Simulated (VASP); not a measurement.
Here is a VASP 6.6.1 calculation.

File INCAR:

```
SYSTEM = C
ALGO = Normal
EDIFF = 1E-6
ENCUT = 520
GGA = PS
GGA_COMPAT = .FALSE.
ISIF = 2
ISMEAR = -1
ISPIN = 2
ISYM = 0
LASPH = .TRUE.
LCHARG = .FALSE.
LORBIT = 11
LREAL = .FALSE.
LWAVE = .FALSE.
MAGMOM = 0 0 0.167 0 0 0.167 0 0 0.167 0 0 0 0 0.167 0 0 0 0 0 0.167 0 0 0 0 0.167
NBANDS = 72
NELECT = 101.0
NELM = 200
PREC = Accurate
SIGMA = 0.05
```

Contents of KPOINTS:

```
Automatic mesh
0
Gamma
  1 1 1
  0.25 0.25 0.25
```

File POSCAR:

```
C
1.0
    0.0000000000      3.5538030000      3.5538030000
    3.5538030000      0.0000000000      3.5538030000
    5.3307040000      5.3307040000      0.0000000000
C
25
Direct
    0.0033760000      0.9886340000      0.0024100000
    0.9887970000      0.0104150000      0.6677960000
    0.5110880000      0.4868570000      0.3102100000
    0.1248980000      0.1195760000      0.0842300000
    0.1221610000      0.1289170000      0.7520480000
    0.7200690000      0.5502270000      0.3448830000
    0.0000840000      0.9913200000      0.3318900000
    0.5131640000      0.4937240000      0.9927650000
    0.4733880000      0.5126910000      0.6983080000
    0.1239760000      0.1265530000      0.4163390000
    0.6256260000      0.6175280000      0.0749500000
    0.6278720000      0.6293720000      0.7562240000
    0.9947660000      0.4944480000      0.9992940000
    0.4733750000      0.0190080000      0.3451700000
    0.0036480000      0.5000890000      0.6629950000
    0.1487150000      0.6157460000      0.0732790000
    0.6218160000      0.1283880000      0.4147920000
    0.1103070000      0.6293070000      0.7612590000
    0.4986280000      0.9934040000      0.0016880000
    0.0395730000      0.4748250000      0.3128810000
    0.4962500000      0.0125500000      0.6666770000
    0.6263060000      0.1094160000      0.0924690000
    0.1347690000      0.6197420000      0.4112170000
    0.6162160000      0.1409740000      0.7535150000
    0.5363930000      0.7019780000      0.4825220000
```

Potentials or basis: VASP PAW PBE potentials, release 64 (C).

Launch:

```sh
$ cat potpaw_PBE.64/C/POTCAR > POTCAR
$ mpirun -np 1 vasp_std > vasp.out
```

Predict the site moments.

C +0.00, +0.03, +0.01, +0.17, +0.02, +0.04, -0.00, +0.24 (each value once) μB.

Predict the net moment.

1.00 μB per cell.

Predict the largest force.

0.062 eV/Å.

Forces on the atoms (eV/Å):
```
C    0.009  0.006 -0.009
C    0.000 -0.007 -0.001
C    0.018 -0.024 -0.030
C   -0.003 -0.008  0.014
C    0.001  0.002 -0.008
C   -0.044 -0.027  0.034
C    0.002  0.000  0.000
C   -0.007  0.020 -0.024
C   -0.008  0.026 -0.024
C   -0.003  0.003 -0.041
C    0.003 -0.008  0.022
C    0.002  0.003  0.035
C    0.011  0.014 -0.008
C   -0.020 -0.023  0.041
C    0.001 -0.004  0.002
C   -0.015 -0.024  0.005
C    0.000  0.029 -0.002
C   -0.004 -0.027  0.003
C    0.000  0.009 -0.008
C    0.024  0.040  0.038
C   -0.001  0.003  0.002
C    0.000 -0.005  0.003
C   -0.009  0.003 -0.010
C    0.006 -0.009  0.003
C    0.037  0.008 -0.037
```

Caveat: the k points lie up to 1.53 Å⁻¹ apart, too coarse for converged energies, forces and pressures; the cell carries a net charge on a neutralising background, which shifts energy and pressure; the PAW data sets were made with another functional, which shifts forces and pressure a little.

Timing: the PBEsol single point behind this (25 atoms in its input) needed 78 s on one MPI rank of Intel Xeon 8481C. The host was shared, so the time is rough.
